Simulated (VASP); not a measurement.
# SrTiO3 (P4/mmm) in VASP: single point with HSE06

Aim: the single point of SrTiO3 with HSE06.

Program: VASP 6.6.1. These are calculated values, not measurements. Logs are shortened: lines on timing, memory, paths and dates and some standing lists are left out, and cuts for length are marked.

## 1. The cell of the first run

Symmetry: P4/mmm, No. 123, tetragonal system. Conventional cell: a = 3.907 Å, b = 3.907 Å, c = 3.712 Å, α = 90.00°, β = 90.00°, γ = 90.00°. Sr (site symmetry 4/mmm) has 12 O at 2.69 to 2.76 Å and 8 Ti at 3.33 Å and 6 Sr at 3.71 to 3.91 Å within 4.0 Å. Within 2.5 Å of Ti (site symmetry 4/mmm) lie 6 O at 1.86 to 1.95 Å. Within 2.8 Å of O (site symmetry mmm) lie 2 Ti at 1.95 Å and 4 Sr at 2.69 Å and 8 O at 2.69 to 2.76 Å. Within 2.5 Å of O (site symmetry 4/mmm) lie 2 Ti at 1.86 Å.

## 2. Single point, HSE06 (uniaxial x strain -5.0%)

POSCAR reads:

```
SrTiO3
1.0
    3.7115089351      0.0000000000      0.0000000000
    0.0000000000      3.9068515106      0.0000000000
    0.0000000000      0.0000000000      3.9068515106
Sr Ti O
1 1 3
Direct
    0.0000000000      0.0000000000      0.0000000000
    0.5000000000      0.5000000000      0.5000000000
    0.5000000000      0.5000000000      0.0000000000
    0.5000000000      0.0000000000      0.5000000000
    0.0000000000      0.5000000000      0.5000000000
```

INCAR.step1 reads:

```
SYSTEM = SrTiO3
  ALGO = Normal
  EDIFF = 1E-5
  ENCUT = 520
  GGA = PE
  ISIF = 2
  ISMEAR = 0
  KPAR = 4
  LASPH = .True.
  LREAL = .False.
  LWAVE = .True.
  NBANDS = 28
  NELM = 60
  PREC = Accurate
  SIGMA = 0.01
```

INCAR.step2 reads:

```
SYSTEM = SrTiO3
  ALGO = Normal
  EDIFF = 1E-7
  ENCUT = 520
  GGA = PE
  HFSCREEN = 0.2079
  ISIF = 2
  ISMEAR = 0
  ISTART = 1
  KPAR = 4
  LASPH = .True.
  LCHARG = .True.
  LHFCALC = .True.
  LREAL = .False.
  LVHAR = .True.
  LWAVE = .False.
  NBANDS = 28
  NELM = 60
  PREC = Accurate
  PRECFOCK = Fast
  SIGMA = 0.01
```

KPOINTS reads:

```
k-points
0
Gamma
  4 4 4
  0 0 0
```

Potentials or basis: VASP PAW PBE potentials, release 64 (Sr_sv, Ti_sv, O).

On the command line:

```
$ cat potpaw_PBE.64/Sr_sv/POTCAR potpaw_PBE.64/Ti_sv/POTCAR potpaw_PBE.64/O/POTCAR > POTCAR
$ cp INCAR.step1 INCAR
$ mpirun -np 4 vasp_std > vasp.out
$ cp INCAR.step2 INCAR
$ mpirun -np 4 vasp_std > vasp.out
```

OUTCAR:

```text
SYSTEM = SrTiO3
   EDIFF = 1E-7
   ENCUT = 520
   GGA = PE
   HFSCREEN = 0.2079
   ISIF = 2
   ISMEAR = 0
   ISTART = 1
   LASPH = .True.
   LHFCALC = .True.
   LREAL = .False.
   NELM = 60
   PREC = Accurate
   PRECFOCK = Fast

 ion  position               nearest neighbor table
   1  0.000  0.000  0.000-   3 2.69   4 2.69   4 2.69   3 2.69   3 2.69   4 2.69   4 2.69   3 2.69
                             5 2.76   5 2.76   5 2.76   5 2.76   2 3.33   2 3.33   2 3.33   2 3.33
   2  0.500  0.500  0.500-   5 1.86   5 1.86   3 1.95   3 1.95   4 1.95   4 1.95   1 3.33   1 3.33
                             1 3.33   1 3.33   1 3.33   1 3.33   1 3.33   1 3.33
   3  0.500  0.500  0.000-   2 1.95   2 1.95   1 2.69   1 2.69   1 2.69   1 2.69
   4  0.500  0.000  0.500-   2 1.95   2 1.95   1 2.69   1 2.69   1 2.69   1 2.69
   5  0.000  0.500  0.500-   2 1.86   2 1.86   1 2.76   1 2.76   1 2.76   1 2.76

  LATTYP: Found a simple tetragonal cell.
 ALAT       =     3.9068515106
 C/A-ratio  =     0.9500000000

  Lattice vectors:

 A1 = (   0.0000000000,   3.9068515106,   0.0000000000)
 A2 = (   0.0000000000,   0.0000000000,   3.9068515106)
 A3 = (   3.7115089351,   0.0000000000,   0.0000000000)

Analysis of symmetry for initial positions (statically):
=====================================================================
 Subroutine PRICEL returns:
 Original cell was already a primitive cell.

 Routine SETGRP: Setting up the symmetry group for a
 simple tetragonal supercell.

 Subroutine GETGRP returns: Found 16 space group operations
 (whereof 16 operations were pure point group operations)
 out of a pool of 16 trial point group operations.

The static configuration has the point symmetry D_4h.

Analysis of symmetry for dynamics (positions and initial velocities):
=====================================================================
 Subroutine PRICEL returns:
 Original cell was already a primitive cell.

 Routine SETGRP: Setting up the symmetry group for a
 simple tetragonal supercell.

 Subroutine GETGRP returns: Found 16 space group operations
 (whereof 16 operations were pure point group operations)
 out of a pool of 16 trial point group operations.

The dynamic configuration has the point symmetry D_4h.

 Subroutine INISYM returns: Found 16 space group operations
 (whereof 16 operations are pure point group operations),
 and found     1 'primitive' translations

----------------------------------------------------------------------------------------

                                     Primitive cell

  volume of cell :      56.6506

  direct lattice vectors                    reciprocal lattice vectors
     3.711508935  0.000000000  0.000000000     0.269432195  0.000000000  0.000000000
     0.000000000  3.906851511  0.000000000     0.000000000  0.255960585  0.000000000
     0.000000000  0.000000000  3.906851511     0.000000000  0.000000000  0.255960585

  length of vectors
     3.711508935  3.906851511  3.906851511     0.269432195  0.255960585  0.255960585

  position of ions in fractional coordinates (direct lattice)
     0.000000000  0.000000000  0.000000000
     0.500000000  0.500000000  0.500000000
     0.500000000  0.500000000  0.000000000
     0.500000000  0.000000000  0.500000000
     0.000000000  0.500000000  0.500000000

  ion indices of the primitive-cell ions
   primitive index   ion index
                 1           1
                 2           2
                 3           3
                 4           4
                 5           5

----------------------------------------------------------------------------------------

 KPOINTS: k-points

Automatic generation of k-mesh.
 Grid dimensions read from file:
 generate k-points for:    4    4    4

 Generating k-lattice:

  Cartesian coordinates                     Fractional coordinates (reciprocal lattice)
     0.067358049  0.000000000  0.000000000     0.250000000  0.000000000  0.000000000
     0.000000000  0.063990146  0.000000000     0.000000000  0.250000000  0.000000000
     0.000000000  0.000000000  0.063990146     0.000000000  0.000000000  0.250000000

  Length of vectors
     0.067358049  0.063990146  0.063990146

  Shift w.r.t. Gamma in fractional coordinates (k-lattice)
     0.000000000  0.000000000  0.000000000

 Subroutine IBZKPT returns following result:
 ===========================================

 Found     18 irreducible k-points:

 Following reciprocal coordinates:
            Coordinates               Weight
  0.000000  0.000000  0.000000      1.000000
  0.250000  0.000000  0.000000      2.000000
  0.500000  0.000000  0.000000      1.000000
  0.000000  0.250000  0.000000      4.000000
  0.250000  0.250000  0.000000      8.000000
  0.500000  0.250000  0.000000      4.000000
[... 10 lines left out ...]
  0.250000  0.500000  0.500000      2.000000
  0.500000  0.500000  0.500000      1.000000
   k-points           NKPTS =     18   k-points in BZ     NKDIM =     64   number of bands    NBANDS=     28
   number of dos      NEDOS =    301   number of ions     NIONS =      5
   total plane-waves  NPLWV =  25200
   dimension x,y,z NGX =    28 NGY =   30 NGZ =   30
   dimension x,y,z NGXF=    56 NGYF=   60 NGZF=   60
   ions per type =               1   1   3
   NGX,Y,Z   is equivalent  to a cutoff of  12.54, 12.77, 12.77 a.u.
   NGXF,Y,Z  is equivalent  to a cutoff of  25.08, 25.53, 25.53 a.u.
 SYSTEM =  SrTiO3
   PREC   = accura    normal or accurate (medium, high low for compatibility)
   ISTART =      1    job   : 0-new  1-cont  2-samecut
   ICHARG =      0    charge: 1-file 2-atom 10-const
   ISPIN  =      1    spin polarized calculation?
   LNONCOLLINEAR =      F non collinear calculations
   LSORBIT =      F    spin-orbit coupling
   LASPH  =      T    aspherical Exc in radial PAW
   ENCUT  =  520.0 eV  38.22 Ry    6.18 a.u.   6.90  7.26  7.26*2*pi/ulx,y,z
   NELM   =     60;   NELMIN=  2; NELMDL=  0     # of ELM steps
   EDIFF  = 0.1E-06   stopping-criterion for ELM
   LREAL  =      F    real-space projection
   EDIFFG = 0.1E-05   stopping-criterion for IOM
   NSW    =      0    number of steps for IOM
   IBRION =     -1    ionic relax: 0-MD 1-quasi-New 2-CG
   NFREE  =      0    steps in history (QN), initial steepest desc. (CG)
   ISIF   =      2    stress and relaxation
   ISYM   =      3    0-nonsym 1-usesym 2-fastsym
   POTIM  = 0.5000    time-step for ionic-motion
   TEBEG  =    0.0;   TEEND  =   0.0 temperature during run
   PSTRESS=    0.0 pullay stress
   NELECT =      40.0000    total number of electrons
   NUPDOWN=      -1.0000    fix difference up-down
   EMIN   =  10.00;   EMAX   =-10.00  energy-range for DOS
   EFERMI =   0.00;   METHOD = LEGACY
   ISMEAR =     0;   SIGMA  =   0.01  broadening in eV -4-tet -1-fermi 0-gaus
   EFERMI_NEDOS =   21; number of points for ismear=-14 and -15
   IALGO  =     38    algorithm
   IMIX   =      1    mixing-type and parameters
     AMIX     =   0.40;   BMIX     =  1.00
     AMIX_MAG =   1.60;   BMIX_MAG =  1.00
  volume/ion in A,a.u.               =      11.33        76.46
  Fermi-wavevector in a.u.,A,eV,Ry     =   1.457785  2.754814 28.914234  2.125136
  Thomas-Fermi vector in A             =   2.574546
   LORBIT       =      0    0 simple, 1 ext, 2 COOP (PROOUT), +10 PAW based schemes
   GGA     = PE    functional components
   LHFCALC =     T    Hartree Fock is set to
   PRECFOCK=fast      Normal, Fast or Accurate (Low or Medium for compatibility)
   ENCUT4O =  -1.0   cutoff for four orbital integrals eV
   NKREDX  =     1    reduce k-point grid by
   NKREDY  =     1    reduce k-point grid by
   NKREDZ  =     1    reduce k-point grid by
   AEXX    =    0.2500 exact exchange contribution
   HFSCREEN=    0.2079 screening length (either q_TF or 0.3 A-1)
   HFSCREENC=   0.2079 screening length for correlation (either q_TF or 0.3 A-1)
   ENCUTFOCK=  -1.0 apply spherical cutoff to Coloumb kernel
   IVDW    =     0    specifies the selected vdW correction
   LEPSILON=     F    determine dielectric tensor
   LRPA    =     F    only Hartree local field effects (RPA)
 non-spin polarized calculation
 Gauss-broadening in eV      SIGMA  =   0.01
  energy-cutoff  :      520.00
  volume of cell :       56.65
 maximum number of plane-waves:      1550
 NGX is ok and might be reduce to    28

 number of electron      39.9999995 magnetization

 Free energy of the ion-electron system (eV)
  ---------------------------------------------------
  ext. energy  EPLUGINS =         0.00000000
  ---------------------------------------------------
  free energy    TOTEN  =       -48.43752708 eV

  energy without entropy =      -48.43752708  energy(sigma->0) =      -48.43752708

 E-fermi :   3.6776     XC(G=0):  -9.4608

 val. band max:        3.5711461713   @ k =   0.5000   0.5000   0.5000
 cond. band min:       6.9113574972   @ k =   0.0000   0.0000   0.0000
 fundamental gap:      3.3402113259
 Fermi energy:         3.6776177170

 k-point     1 :       0.0000    0.0000    0.0000
  band No.  band energies     occupation
      1     -57.0187      2.00000
      2     -31.7105      2.00000
      3     -31.6162      2.00000
      4     -31.6162      2.00000
      5     -30.9749      2.00000
      6     -15.8284      2.00000
[... 20 lines left out ...]
     27      10.9092      0.00000
     28      11.9416      0.00000

 k-point     2 :       0.2500    0.0000    0.0000
  band No.  band energies     occupation
      1     -57.0170      2.00000
      2     -31.7953      2.00000
      3     -31.6117      2.00000
      4     -31.6117      2.00000
      5     -30.9389      2.00000
      6     -15.6879      2.00000
[... 20 lines left out ...]
     27      12.0950      0.00000
     28      13.6076      0.00000

 k-point     3 :       0.5000    0.0000    0.0000
  band No.  band energies     occupation
      1     -57.0152      2.00000
      2     -31.8757      2.00000
      3     -31.6073      2.00000
      4     -31.6073      2.00000
      5     -30.9059      2.00000
      6     -15.7946      2.00000
[... 20 lines left out ...]
     27      13.3223      0.00000
     28      13.3841      0.00000

 k-point     4 :       0.0000    0.2500    0.0000
  band No.  band energies     occupation
      1     -57.0180      2.00000
      2     -31.7081      2.00000
      3     -31.6697      2.00000
      4     -31.6137      2.00000
      5     -30.9442      2.00000
      6     -15.8962      2.00000
[... 20 lines left out ...]
     27      11.8663      0.00000
     28      13.3086      0.00000

 k-point     5 :       0.2500    0.2500    0.0000
  band No.  band energies     occupation
      1     -57.0162      2.00000
      2     -31.7874      2.00000
      3     -31.6572      2.00000
      4     -31.6092      2.00000
      5     -30.9248      2.00000
      6     -15.5574      2.00000
[... 20 lines left out ...]
     27      12.8294      0.00000
     28      13.8014      0.00000

 k-point     6 :       0.5000    0.2500    0.0000
  band No.  band energies     occupation
      1     -57.0145      2.00000
      2     -31.8633      2.00000
      3     -31.6457      2.00000
      4     -31.6048      2.00000
      5     -30.9065      2.00000
      6     -15.4411      2.00000
[... 277 lines left out ...]
      5     -30.8966      2.00000
      6     -14.5274      2.00000
[... 20 lines left out ...]
     27      13.7748      0.00000
     28      14.6097      0.00000

 k-point    16 :       0.0000    0.5000    0.5000
  band No.  band energies     occupation
      1     -57.0158      2.00000
      2     -31.7011      2.00000
      3     -31.6884      2.00000
      4     -31.6884      2.00000
      5     -30.9230      2.00000
      6     -15.3874      2.00000
[... 20 lines left out ...]
     27      13.9924      0.00000
     28      15.6280      0.00000

 k-point    17 :       0.2500    0.5000    0.5000
  band No.  band energies     occupation
      1     -57.0141      2.00000
      2     -31.7738      2.00000
      3     -31.6833      2.00000
      4     -31.6833      2.00000
      5     -30.9045      2.00000
      6     -14.8356      2.00000
[... 20 lines left out ...]
     27      13.7784      0.00000
     28      13.9935      0.00000

 k-point    18 :       0.5000    0.5000    0.5000
  band No.  band energies     occupation
      1     -57.0123      2.00000
      2     -31.8450      2.00000
      3     -31.6781      2.00000
      4     -31.6781      2.00000
      5     -30.8859      2.00000
      6     -14.2095      2.00000
[... 20 lines left out ...]
     27      13.9945      0.00000
     28      14.9502      0.00000

------------------------ aborting loop because EDIFF is reached ----------------------------------------

  FORCE on cell =-STRESS in cart. coord.  units (eV):
  Direction    XX          YY          ZZ          XY          YZ          ZX
  --------------------------------------------------------------------------------------
  -------------------------------------------------------------------------------------
  Total        7.6303404      1.7735051      1.7735051      0.0000000      0.0000000      0.0000000
  in kB      215.7993718     50.1578249     50.1578249      0.0000000      0.0000000      0.0000000
  external PRESSURE =     105.3716739 kB  Pullay stress =       0.0000000 kB

 VOLUME and BASIS-vectors are now :
 -----------------------------------------------------------------------------
  energy-cutoff  :      520.00
  volume of cell :       56.65
      direct lattice vectors                 reciprocal lattice vectors
     3.711508935  0.000000000  0.000000000     0.269432195  0.000000000  0.000000000
     0.000000000  3.906851511  0.000000000     0.000000000  0.255960585  0.000000000
     0.000000000  0.000000000  3.906851511     0.000000000  0.000000000  0.255960585

 POSITION                                       TOTAL-FORCE (eV/Angst)
 -----------------------------------------------------------------------------------
      0.00000      0.00000      0.00000         0.000000      0.000000      0.000000
      1.85575      1.95343      1.95343         0.000000      0.000000      0.000000
      1.85575      1.95343      0.00000         0.000000      0.000000      0.000000
      1.85575      0.00000      1.95343         0.000000      0.000000      0.000000
      0.00000      1.95343      1.95343         0.000000      0.000000      0.000000
 -----------------------------------------------------------------------------------
    total drift:                                0.000000      0.000001     -0.000000

  FREE ENERGIE OF THE ION-ELECTRON SYSTEM (eV)
  ---------------------------------------------------
  free  energy   TOTEN  =       -48.4375270843 eV

  energy  without entropy=      -48.4375270843  energy(sigma->0) =      -48.43752708
```

Run time: 22 min. Hardware: 4 MPI ranks of Oxide Virtual Turin-like, shared host; peak memory 0.27 GiB.

What came out:

```
Free energy            : -48.4375 eV
Pressure               : 10.5 GPa
Band gap on the k mesh : 3.34 eV (least direct gap 3.70 eV)
```

Levels at points of the mesh, in eV from the valence-band top:
| k point | band 17 | band 18 | band 19 | band 20 | band 21 | band 22 | band 23 | band 24 |
| --- | --- | --- | --- | --- | --- | --- | --- | --- |
| (0.00, 0.00, 0.00) | -1.25 | -0.38 | -0.38 | -0.36 | 3.34 | 3.43 | 3.43 | 5.90 |
| (0.50, 0.00, 0.00) | -2.72 | -2.32 | -0.86 | -0.86 | 3.62 | 5.93 | 6.11 | 6.11 |
| (0.00, 0.50, 0.00) | -2.41 | -2.24 | -0.81 | -0.77 | 3.62 | 5.51 | 5.54 | 6.21 |
| (0.50, 0.50, 0.00) | -1.96 | -1.70 | -1.65 | -0.11 | 5.57 | 6.13 | 6.48 | 7.08 |
| (0.00, 0.50, 0.50) | -2.00 | -2.00 | -1.89 | -0.24 | 5.52 | 5.52 | 6.10 | 7.69 |
| (0.50, 0.50, 0.50) | -3.86 | -0.09 | 0.00 | 0.00 | 6.40 | 6.74 | 6.74 | 8.64 |

Caveat: the k points lie up to 0.42 Å⁻¹ apart; the cell differs from its parent crystal (uniaxial x strain -5.0%); the PAW data sets were made with another functional, which shifts forces and pressure a little. A k mesh can miss the band edges.
